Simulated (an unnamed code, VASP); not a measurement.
# La5Mg in VASP and in the unnamed code

INCAR

```
ALGO = Normal
EDIFF = 1E-6
ENCUT = 520
GGA = CA
ISIF = 2
ISMEAR = 1
LASPH = T
LCHARG = T
LELF = T
LREAL = F
LVHAR = T
LWAVE = F
NBANDS = 38
NELM = 100
PREC = Accurate
SIGMA = 0.05
```

File KPOINTS:

```
k-points
0
Gamma
  4 4 4
```

File POSCAR:

```
La5Mg
1.0
    6.4309270000      0.0000000000      0.0000000000
   -3.2154630000      5.5693460000      0.0000000000
    0.0000000000      0.0000000000      5.8258260000
La Mg
5 1
Direct
    0.3333333333      0.6666666667      0.5000000000
    0.0000000000      0.6884840000      0.0000000000
    0.6884840000      0.0000000000      0.0000000000
    0.3115160000      0.3115160000      0.0000000000
    0.6666666667      0.3333333333      0.5000000000
    0.0000000000      0.0000000000      0.5000000000
```

Input for the unnamed code:

```yaml
crystal:
  lattice:
    - [6.430927, 0.0, 0.0]
    - [-3.215463, 5.569346, 0.0]
    - [0.0, 0.0, 5.825826]
  atoms:
    - { symbol: La, position: [0.3333333333333333, 0.6666666666666666, 0.5] }
    - { symbol: La, position: [0.0, 0.688484, 0.0] }
    - { symbol: La, position: [0.688484, 0.0, 0.0] }
    - { symbol: La, position: [0.311516, 0.311516, 0.0] }
    - { symbol: La, position: [0.6666666666666666, 0.3333333333333333, 0.5] }
    - { symbol: Mg, position: [0.0, 0.0, 0.5] }
basis:
  ecutwfc: 517.016338673772
kpoints:
  mp_grid:
    grid: [4, 4, 4]
hamiltonian:
  xc: lda
scf:
  max_iter: 55
  occupations:
    method: methfessel_paxton
    width: 0.05
output:
  stress: true
```

Alike in both runs: task single point; functional LDA; k mesh 4 × 4 × 4; occupations methfessel-paxton of order 1, width 0.05 eV; no spin polarisation.

```csv
,VASP,unnamed code
version,VASP 6.6.1,unnamed code
potentials or method,"VASP PAW LDA potentials, release 64 (La, Mg), cutoff 520 eV","plane waves, PAW"
valence electrons in the cell,57,65
```

The unnamed code gave:

| Quantity | Value |
| --- | --- |
| pressure (GPa) | -3.3 |
| traceless stress, the component that is largest in VASP (GPa) | 0.55 |

**Question.** Estimate VASP's values.

**Answer.** Pressure (GPa): -3.4; traceless stress, the component that is largest in VASP (GPa): 0.55.

LDA's correlation is that of Perdew and Zunger in VASP and of Perdew and Wang (1992) in the unnamed code. VASP's potentials hold 57 valence electrons a cell and the unnamed code's 65, so a difference there can come from the potentials and not from the codes.

Spin-orbit coupling is off throughout.
